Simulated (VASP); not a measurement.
Input of a VASP 6.6.1 run:

File INCAR:

```
PREC     = Accurate       # precision mode
ENCUT    = 600            # plane-wave cutoff, eV
EDIFF    = 1E-6           # SCF threshold, eV
ISMEAR   = 0              # smearing method
SIGMA    = 0.05           # smearing width, eV
LREAL    = False          # projectors in reciprocal space
LASPH    = True           # aspherical terms in the spheres
NELM     = 120            # most SCF steps
ALGO     = Normal         # electronic algorithm
ISIF     = 2              # what is computed and relaxed
LWAVE    = False          # write WAVECAR
LCHARG   = True           # write CHGCAR
GGA      = PE             # functional
LELF     = True           # ELF
LVHAR    = True         
NBANDS   = 35             # bands
GGA_COMPAT= False
```

KPOINTS

```
regular mesh
0
Gamma
  6 6 6
```

Contents of POSCAR:

```
Al2O3
1.0
    2.4043544273      1.5795382994      4.4352145930
   -2.4043544273      1.5795382994      4.4352145930
    0.0000000000     -2.5849257280      4.2530192918
Al O
4 6
Direct
    0.8521479317      0.8521479317      0.8521479317
    0.6478520683      0.6478520683      0.6478520683
    0.1478520683      0.1478520683      0.1478520683
    0.3521479317      0.3521479317      0.3521479317
    0.0561765926      0.4438234074      0.7500000000
    0.7500000000      0.0561765926      0.4438234074
    0.4438234074      0.7500000000      0.0561765926
    0.9438234074      0.5561765926      0.2500000000
    0.2500000000      0.9438234074      0.5561765926
    0.5561765926      0.2500000000      0.9438234074
```

Potentials or basis: VASP PAW PBE potentials, release 64 (Al, O).

Launch:

```sh
$ cat potpaw_PBE.64/Al/POTCAR potpaw_PBE.64/O/POTCAR > POTCAR
$ mpirun -np 1 vasp_std > vasp.out
```

(1) Estimate the largest force.

(2) What does it give for the band gap on the k mesh?

Answers

(1) 0.523 eV/Å.

(2) 5.74 eV.

Caveat: the cell differs from its parent crystal (strain +0.0875 x Voigt [0, 0, 0, 1, 0, 0]).

Cost: the PBE single point behind this (10 atoms in its input) needed 7.3 min of wall time on one MPI rank of virtual AMD Turin. The host was shared with other jobs.
